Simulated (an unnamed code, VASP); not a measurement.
# La in VASP and in the unnamed code

```
La
1.0
     3.59962    0.00000    0.00000
    -1.79981    3.11736    0.00000
     0.00000    0.00000   11.55244
La
4
Direct
  0.00000 0.00000 0.00000
  0.00000 0.00000 0.50000
  0.33333 0.66667 0.75000
  0.66667 0.33333 0.25000
```

Alike in both runs: task single point; functional LDA; k mesh 10 × 10 × 3; occupations methfessel-paxton of order 1, width 1 eV; no spin polarisation.

```csv
,VASP,unnamed code
version,VASP 6.6.1,unnamed code
potentials or method,"VASP PAW LDA potentials, release 64 (La)","plane waves (420 eV) with PAW, scalar-relativistic"
plane-wave cutoff (eV),520,420
valence electrons in the cell,44,44
```

```csv
,VASP,unnamed code,unnamed code less VASP
pressure (GPa),-0.3,-3.4,-3.08
"traceless stress, the component that is largest in VASP (GPa)",0.31,0.62,+0.311
```

The unnamed code warns that its potentials were made for another functional, while VASP's fit it. LDA's correlation is that of Perdew and Zunger in VASP and of Perdew and Wang (1992) in the unnamed code.

Spin-orbit coupling is off throughout.

Time and hardware:

|  | VASP | unnamed code |
| --- | --- | --- |
| wall time | not given | 10 s |
| run on | 1 core | 2 threads |
| processor | Intel Xeon 8259CL | Arm Neoverse V1 |
| launch command | `mpirun -np 1 vasp_std > vasp.out` | `dft run input.yaml --threads 2 --pin off --max-ram 5120MiB --backend cpu --events-out ev --progress --plain --runs-dir out` |

Each run was timed once on a host shared with other jobs, which can slow it. A run may also have computed things that aren't shown. The unnamed code was a development build.
